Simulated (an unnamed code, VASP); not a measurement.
## Two plane-wave programs on AlAs4

```
CELL_PARAMETERS angstrom
7.68513 0.00000 0.00000
0.00000 7.68513 0.00000
0.00000 0.00000 2.81475
ATOMIC_POSITIONS crystal
Al 0.50000 0.50000 0.50000
As 0.85319 0.50000 0.50000
As 0.14681 0.50000 0.50000
As 0.50000 0.85319 0.50000
As 0.50000 0.14681 0.50000
```

Alike in both runs: functional PBE; k mesh 3 × 3 × 4; occupations gaussian, width 0.2 eV; no spin polarisation.

The unnamed code relaxed the structure, and its values are those at the end. VASP's run is a single point on that final structure, the one shown.

|  | VASP | unnamed code |
| --- | --- | --- |
| version | VASP 6.6.1 | unnamed code |
| potentials or method | VASP PAW PBE potentials, release 64 (Al, As_d) | scalar-relativistic, plane waves, PAW |
| plane-wave cutoff (eV) | 510 | 420 |
| valence electrons in the cell | 63 | 63 |

The unnamed code gave:

* gap on the k mesh at the Fermi level (eV): none
* pressure (GPa): -0.2
* rms of the force components (eV/Å): 0.032

Q: What did VASP give for the same quantities?

A: gap on the k mesh at the Fermi level (eV): none; pressure (GPa): -0.2; rms of the force components (eV/Å): 0.022.

A gap of «none» marks a metal or a gap that the smearing closes. With one functional, cell and mesh, what is left measures potentials, basis and numerics.

The k mesh is coarse, so the values compare programs but aren't converged.

Time and hardware:

- unnamed code: 59 s of wall time on 1 thread of an Arm Neoverse V2, started by `dft run input.yaml --threads 1 --pin off --max-ram 2560MiB --backend cpu --events-out ev --progress --plain --runs-dir out`.

Each run was timed once on a host shared with other jobs, which can slow it. The unnamed code's time covers its whole relaxation, of 17 steps. The unnamed code was a development build. These times show the scale of the cost.
